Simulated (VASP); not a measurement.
# TiS2 (d.a) in VASP: single point with revPBE+D3(BJ)

Aim: the single point of TiS2 (d.a) with revPBE+D3(BJ).

Everything below comes from runs of VASP 6.6.1. Logs are shortened: lines on timing, memory, paths and dates and some standing lists are left out, and cuts for length are marked.

### 1 The cell of the first run

The cell holds a slab with vacuum, 3 atoms: a = 3.321 Å, b = 3.321 Å, c = 25.660 Å, α = 90.00°, β = 90.00°, γ = 120.00°.

### 2 Single point, revPBE+D3(BJ)

Contents of INCAR:

```
SYSTEM = TiS2
PREC = Accurate
ENCUT = 400
EDIFF = 1E-6
ISMEAR = 0
SIGMA = 0.04
LREAL = .False.
LASPH = .True.
NELM = 120
ALGO = Normal
ISIF = 2
LWAVE = .False.
LCHARG = .False.
LDIPOL = .True.
IDIPOL = 3
DIPOL = 0.5 0.5 0.363
GGA = RE
IVDW = 12
NBANDS = 19
GGA_COMPAT = .False.
NELMDL = -8
```

Contents of KPOINTS:

```
regular mesh
0
Gamma
  12 12 1
  0 0 0
```

Contents of POSCAR:

```
TiS2
1.0
    3.3211075599      0.0000000000      0.0000000000
   -1.6605537799      2.8761635156      0.0000000000
    0.0000000000      0.0000000000     25.6600000000
S Ti
2 1
Direct
    0.3333333333      0.6666666667      0.3066984583
    0.6666666667      0.3333333333      0.4195742734
    0.0000000000      0.0000000000      0.3633831875
```

Potentials or basis: VASP PAW PBE potentials, release 64 (S, Ti_sv).

Command:

```
$ cat potpaw_PBE.64/S/POTCAR potpaw_PBE.64/Ti_sv/POTCAR > POTCAR
$ mpirun -np 1 vasp_std > vasp.out
```

OUTCAR:

```text
SYSTEM = TiS2
   PREC = Accurate
   ENCUT = 400
   EDIFF = 1E-6
   ISMEAR = 0
   LREAL = .False.
   LASPH = .True.
   NELM = 120
   ISIF = 2
   GGA = RE
   IVDW = 12
   NELMDL = -8
 IVDW          = 12

 ion  position               nearest neighbor table
   1  0.333  0.667  0.307-   3 2.41   3 2.41   3 2.41
   2  0.667  0.333  0.420-   3 2.40   3 2.40   3 2.40
   3  0.000  0.000  0.363-   2 2.40   2 2.40   2 2.40   1 2.41   1 2.41   1 2.41

  LATTYP: Found a hexagonal cell.
 ALAT       =     3.3211075599
 C/A-ratio  =     7.7263381379

  Lattice vectors:

 A1 = (   3.3211075599,   0.0000000000,   0.0000000000)
 A2 = (  -1.6605537799,   2.8761635156,   0.0000000000)
 A3 = (   0.0000000000,   0.0000000000,  25.6600000000)

Analysis of symmetry for initial positions (statically):
=====================================================================
 Subroutine PRICEL returns:
 Original cell was already a primitive cell.

 Routine SETGRP: Setting up the symmetry group for a
 hexagonal supercell.

 Subroutine GETGRP returns: Found  6 space group operations
 (whereof  6 operations were pure point group operations)
 out of a pool of 24 trial point group operations.

The static configuration has the point symmetry C_3v.

Analysis of symmetry for dynamics (positions and initial velocities):
=====================================================================
 Subroutine PRICEL returns:
 Original cell was already a primitive cell.

 Routine SETGRP: Setting up the symmetry group for a
 hexagonal supercell.

 Subroutine GETGRP returns: Found  6 space group operations
 (whereof  6 operations were pure point group operations)
 out of a pool of 24 trial point group operations.

The dynamic configuration has the point symmetry C_3v.

 Subroutine INISYM returns: Found  6 space group operations
 (whereof  6 operations are pure point group operations),
 and found     1 'primitive' translations

----------------------------------------------------------------------------------------

                                     Primitive cell

  volume of cell :     245.1056

  direct lattice vectors                    reciprocal lattice vectors
     3.321107560  0.000000000  0.000000000     0.301104370  0.173842689  0.000000000
    -1.660553780  2.876163516  0.000000000     0.000000000  0.347685378  0.000000000
     0.000000000  0.000000000 25.660000000     0.000000000  0.000000000  0.038971161

  length of vectors
     3.321107560  3.321107560 25.660000000     0.347685378  0.347685378  0.038971161

  position of ions in fractional coordinates (direct lattice)
     0.333333333  0.666666667  0.306698458
     0.666666667  0.333333333  0.419574273
     0.000000000  0.000000000  0.363383187

  ion indices of the primitive-cell ions
   primitive index   ion index
                 1           1
                 2           2
                 3           3

----------------------------------------------------------------------------------------

 KPOINTS: regular mesh

Automatic generation of k-mesh.
 Grid dimensions read from file:
 generate k-points for:   12   12    1

 Generating k-lattice:

  Cartesian coordinates                     Fractional coordinates (reciprocal lattice)
     0.025092031  0.014486891  0.000000000     0.083333333  0.000000000  0.000000000
     0.000000000  0.028973782  0.000000000     0.000000000  0.083333333  0.000000000
     0.000000000  0.000000000  0.038971161     0.000000000  0.000000000  1.000000000

  Length of vectors
     0.028973782  0.028973782  0.038971161

  Shift w.r.t. Gamma in fractional coordinates (k-lattice)
     0.000000000  0.000000000  0.000000000

 Subroutine IBZKPT returns following result:
 ===========================================

 Found     19 irreducible k-points:

 Following reciprocal coordinates:
            Coordinates               Weight
  0.000000  0.000000  0.000000      1.000000
  0.083333  0.000000  0.000000      6.000000
  0.166667  0.000000  0.000000      6.000000
  0.250000  0.000000  0.000000      6.000000
  0.333333  0.000000  0.000000      6.000000
  0.416667  0.000000  0.000000      6.000000
[... 11 lines left out ...]
  0.333333  0.250000  0.000000     12.000000
  0.333333  0.333333  0.000000      2.000000
   k-points           NKPTS =     19   k-points in BZ     NKDIM =     19   number of bands    NBANDS=     19
   number of dos      NEDOS =    301   number of ions     NIONS =      3
   total plane-waves  NPLWV =  96768
   dimension x,y,z NGX =    24 NGY =   24 NGZ =  168
   dimension x,y,z NGXF=    48 NGYF=   48 NGZF=  336
   ions per type =               2   1
   NGX,Y,Z   is equivalent  to a cutoff of  12.01, 12.01, 10.88 a.u.
   NGXF,Y,Z  is equivalent  to a cutoff of  24.03, 24.03, 21.77 a.u.
 SYSTEM =  TiS2
   PREC   = accura    normal or accurate (medium, high low for compatibility)
   ISTART =      0    job   : 0-new  1-cont  2-samecut
   ICHARG =      2    charge: 1-file 2-atom 10-const
   ISPIN  =      1    spin polarized calculation?
   LNONCOLLINEAR =      F non collinear calculations
   LSORBIT =      F    spin-orbit coupling
   LASPH  =      T    aspherical Exc in radial PAW
   ENCUT  =  400.0 eV  29.40 Ry    5.42 a.u.   5.42  5.42 41.84*2*pi/ulx,y,z
   NELM   =    120;   NELMIN=  2; NELMDL= -8     # of ELM steps
   EDIFF  = 0.1E-05   stopping-criterion for ELM
   LREAL  =      F    real-space projection
   EDIFFG = 0.1E-04   stopping-criterion for IOM
   NSW    =      0    number of steps for IOM
   IBRION =     -1    ionic relax: 0-MD 1-quasi-New 2-CG
   NFREE  =      0    steps in history (QN), initial steepest desc. (CG)
   ISIF   =      2    stress and relaxation
   ISYM   =      2    0-nonsym 1-usesym 2-fastsym
   POTIM  = 0.5000    time-step for ionic-motion
   TEBEG  =    0.0;   TEEND  =   0.0 temperature during run
   PSTRESS=    0.0 pullay stress
   NELECT =      24.0000    total number of electrons
   NUPDOWN=      -1.0000    fix difference up-down
   EMIN   =  10.00;   EMAX   =-10.00  energy-range for DOS
   EFERMI =   0.00;   METHOD = LEGACY
   ISMEAR =     0;   SIGMA  =   0.04  broadening in eV -4-tet -1-fermi 0-gaus
   EFERMI_NEDOS =   21; number of points for ismear=-14 and -15
   IALGO  =     38    algorithm
   IMIX   =      4    mixing-type and parameters
     AMIX     =   0.40;   BMIX     =  1.00
     AMIX_MAG =   1.60;   BMIX_MAG =  1.00
  volume/ion in A,a.u.               =      81.70       551.35
  Fermi-wavevector in a.u.,A,eV,Ry     =   0.754561  1.425913  7.746639  0.569362
  Thomas-Fermi vector in A             =   1.852256
   LORBIT       =      0    0 simple, 1 ext, 2 COOP (PROOUT), +10 PAW based schemes
   GGA     = RE    functional components
   LHFCALC =     F    Hartree Fock is set to
   AEXX    =    0.0000 exact exchange contribution
   IVDW    =    12    specifies the selected vdW correction
   LEPSILON=     F    determine dielectric tensor
   LRPA    =     F    only Hartree local field effects (RPA)
 non-spin polarized calculation
 Gauss-broadening in eV      SIGMA  =   0.04
  energy-cutoff  :      400.00
  volume of cell :      245.11
 maximum number of plane-waves:      4519
 NGX is ok and might be reduce to    24
   NGX = 11   NGY = 11   NGZ = 83

 dipolmoment           0.000000      0.000000      0.000649 electrons x Angstroem

 number of electron      24.0000004 magnetization

 dipolmoment           0.000000      0.000000     -0.001745 electrons x Angstroem

 Free energy of the ion-electron system (eV)
  ---------------------------------------------------
  ext. energy  EPLUGINS =         0.00000000
  ---------------------------------------------------
  free energy    TOTEN  =       -19.03320808 eV

  energy without entropy =      -19.03252008  energy(sigma->0) =      -19.03286408

 E-fermi :  -3.0194     XC(G=0):  -2.7460

 val. band max:       -3.0247252932   @ k =   0.5000   0.0000   0.0000
 cond. band min:      -2.9716138712   @ k =   0.4167   0.0000   0.0000
 fundamental gap:      0.0531114220
 Fermi energy:        -3.0193577595

 k-point     1 :       0.0000    0.0000    0.0000
  band No.  band energies     occupation
      1     -60.6466      2.00000
      2     -36.8410      2.00000
      3     -36.7768      2.00000
      4     -36.7768      2.00000
      5     -16.7461      2.00000
      6     -15.5574      2.00000
[... 11 lines left out ...]
     18       2.0933      0.00000
     19       2.2378      0.00000

 k-point     2 :       0.0833    0.0000    0.0000
  band No.  band energies     occupation
      1     -60.6455      2.00000
      2     -36.8387      2.00000
      3     -36.7882      2.00000
      4     -36.7794      2.00000
      5     -16.6578      2.00000
      6     -15.5235      2.00000
[... 11 lines left out ...]
     18       2.2356      0.00000
     19       2.3687      0.00000

 k-point     3 :       0.1667    0.0000    0.0000
  band No.  band energies     occupation
      1     -60.6423      2.00000
      2     -36.8326      2.00000
      3     -36.8190      2.00000
      4     -36.7864      2.00000
      5     -16.4051      2.00000
      6     -15.4285      2.00000
[... 11 lines left out ...]
     18       2.6201      0.00000
     19       2.7470      0.00000

 k-point     4 :       0.2500    0.0000    0.0000
  band No.  band energies     occupation
      1     -60.6381      2.00000
      2     -36.8612      2.00000
      3     -36.8237      2.00000
      4     -36.7959      2.00000
      5     -16.0273      2.00000
      6     -15.2909      2.00000
[... 297 lines left out ...]
     18       4.5188      0.00000
     19       4.7377      0.00000

 k-point    18 :       0.3333    0.2500    0.0000
  band No.  band energies     occupation
      1     -60.6280      2.00000
      2     -36.9132      2.00000
      3     -36.8647      2.00000
      4     -36.8035      2.00000
      5     -14.9565      2.00000
      6     -14.8838      2.00000
[... 11 lines left out ...]
     18       4.6490      0.00000
     19       4.8795      0.00000

 k-point    19 :       0.3333    0.3333    0.0000
  band No.  band energies     occupation
      1     -60.6274      2.00000
      2     -36.8927      2.00000
      3     -36.8921      2.00000
      4     -36.8024      2.00000
      5     -14.8927      2.00000
      6     -14.8529      2.00000
[... 11 lines left out ...]
     18       4.6969      0.00000
     19       5.3717      0.00000

------------------------ aborting loop because EDIFF is reached ----------------------------------------

 vacuum level on the upper side and lower side of the slab       (xc-potential included)        -0.024         0.008

 Edisp (eV)   -1.73831

 E8    (eV) :    -1.2216

  FORCE on cell =-STRESS in cart. coord.  units (eV):
  Direction    XX          YY          ZZ          XY          YZ          ZX
  --------------------------------------------------------------------------------------
  -------------------------------------------------------------------------------------
  Total       0.61257     0.61257     0.13256     0.00000     0.00000     0.00000
  in kB       4.00421     4.00421     0.86649     0.00000     0.00000     0.00000
  external pressure =        2.96 kB  Pullay stress =        0.00 kB

 VOLUME and BASIS-vectors are now :
 -----------------------------------------------------------------------------
  energy-cutoff  :      400.00
  volume of cell :      245.11
      direct lattice vectors                 reciprocal lattice vectors
     3.321107560  0.000000000  0.000000000     0.301104370  0.173842689  0.000000000
    -1.660553780  2.876163516  0.000000000     0.000000000  0.347685378  0.000000000
     0.000000000  0.000000000 25.660000000     0.000000000  0.000000000  0.038971161

 POSITION                                       TOTAL-FORCE (eV/Angst)
 -----------------------------------------------------------------------------------
     -0.00000      1.91744      7.86988        -0.000000      0.000000     -0.031946
      1.66055      0.95872     10.76628        -0.000000      0.000000      0.135860
      0.00000      0.00000      9.32441         0.000000     -0.000000     -0.103913
 -----------------------------------------------------------------------------------
    total drift:                               -0.000000     -0.000000     -0.000196

  FREE ENERGIE OF THE ION-ELECTRON SYSTEM (eV)
  ---------------------------------------------------
  free  energy   TOTEN  =       -20.7715148885 eV

  energy  without entropy=      -20.7708268931  energy(sigma->0) =      -20.77117089

 vacuum level on the upper side and lower side of the slab         2.568         2.601
```

Wall time 90 s (1 thread of Intel Xeon Platinum 8375C at 2.90GHz (Ice Lake), shared host); peak memory 0.32 GiB.

Results:

* Free energy: -20.7715 eV
* Largest force: 0.136 eV/Å
* Band gap on the k mesh: zero (band 12 reaches -2.80 eV, above the bottom of band 13 at -3.02 eV)
* Dispersion energy per atom: -0.579 eV

Forces on the atoms (eV/Å):
```
S    0.000  0.000 -0.032
S    0.000  0.000  0.136
Ti   0.000  0.000 -0.104
```

Caveat: the PAW data sets were made with another functional, which shifts forces and pressure a little.
